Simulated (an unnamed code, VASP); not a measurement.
## Ge in VASP and in the unnamed code

File INCAR:

```
PREC = Accurate
ENCUT = 520
EDIFF = 1E-6
ISMEAR = 0
SIGMA = 0.15
LREAL = False
LASPH = True
NELM = 60
ALGO = Normal
ISIF = 2
LWAVE = False
LCHARG = True
GGA = PS
LELF = True
LVHAR = True
NBANDS = 13
```

Contents of KPOINTS:

```
regular mesh
0
Gamma
  24 24 22
```

POSCAR

```
Ge
1.0
    1.3826056148     -2.5572937600      0.0000000000
    1.3826056148      2.5572937600      0.0000000000
    0.0000000000      0.0000000000      2.6427277819
Ge
1
Direct
    0.5000000000      0.5000000000      0.0000000000
```

Input for the unnamed code:

```yaml
crystal:
  lattice:
    - [1.3826056148, -2.55729376, 0.0]
    - [1.3826056148, 2.55729376, 0.0]
    - [0.0, 0.0, 2.6427277819]
  atoms:
    - { symbol: Ge, position: [0.5, 0.5, 0.0] }
basis:
  ecutwfc: 420
kpoints:
  mp_grid: { grid: [24, 24, 22] }
hamiltonian:
  xc: pbesol
scf:
  occupations: { method: gaussian, width: 0.15 }
output:
  forces: true
  stress: true
  eigenvalues: true
```

Change from the starting cell: strain +0.0150 x Voigt [0, 1, 0, 0, 0, 0], atoms carried along.

Alike in both runs: task single point; functional PBEsol; k mesh 24 × 24 × 22; occupations gaussian, width 0.15 eV; no spin polarisation.

|  | VASP | unnamed code |
| --- | --- | --- |
| version | VASP 6.6.1 | unnamed code |
| potentials or method | VASP PAW PBE potentials, release 64 (Ge_d) | scalar-relativistic, plane waves, PAW |
| plane-wave cutoff (eV) | 520 | 420 |
| valence electrons in the cell | 14 | 14 |

```csv
,VASP,unnamed code,unnamed code less VASP
gap on the k mesh at the Fermi level (eV),none,none,-
pressure (GPa),-1.1,-1.0,+0.13
"traceless stress, the component that is largest in VASP (GPa)",-1.75,-1.78,-0.031
```

VASP's potentials were made for PBE, not for PBEsol. A gap of «none» marks a metal or a gap that the smearing closes.

Run times:

|  | VASP | unnamed code |
| --- | --- | --- |
| wall time | not given | 17 s |
| run on | 1 core | 1 thread |
| processor | Intel Xeon Platinum 8488C (Sapphire Rapids) | Arm Neoverse V2 |
| launch command | `mpirun -np 1 vasp_std > vasp.out` | `dft run input.yaml --threads 1 --pin off --max-ram 2560MiB --backend cpu --events-out ev --progress --plain --runs-dir out` |

Each time is that of a single run on a shared host, so it is rough. A run may also have computed things that aren't shown. The unnamed code was a development build.
